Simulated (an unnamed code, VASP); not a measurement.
**Two plane-wave programs on F**

```xyz
4
Lattice="2.4415 -1.5250 0.2507 2.4415 1.5250 0.2507 -0.7137 0.0000 6.0754" Properties=species:S:1:pos:R:3 pbc="T T T"
F     3.5921   -0.4456    0.9973
F     0.9339   -0.4456    2.5418
F     0.5770    0.4456    5.5795
F     3.2353    0.4456    4.0351
```

Alike in both runs: task single point; functional LDA; k mesh 11 × 11 × 5; occupations fermi-dirac, width 0.05 eV; no spin polarisation.

|  | VASP | unnamed code |
| --- | --- | --- |
| version | VASP 6.6.1 | unnamed code |
| potentials or method | VASP PAW LDA potentials, release 64 (F), cutoff 520 eV | plane waves (420 eV) with PAW, scalar-relativistic |
| valence electrons in the cell | 28 | 28 |

The unnamed code gave:

* gap on the k mesh at the Fermi level (eV): 2.63
* pressure (GPa): 0.0
* traceless stress, the component that is largest in VASP (GPa): 0.00

Question: What did VASP give for the same quantities?

Answer: gap on the k mesh at the Fermi level (eV): 2.55; pressure (GPa): 1.1; traceless stress, the component that is largest in VASP (GPa): 2.51.

LDA's correlation is that of Perdew and Zunger in VASP and of Perdew and Wang (1992) in the unnamed code.
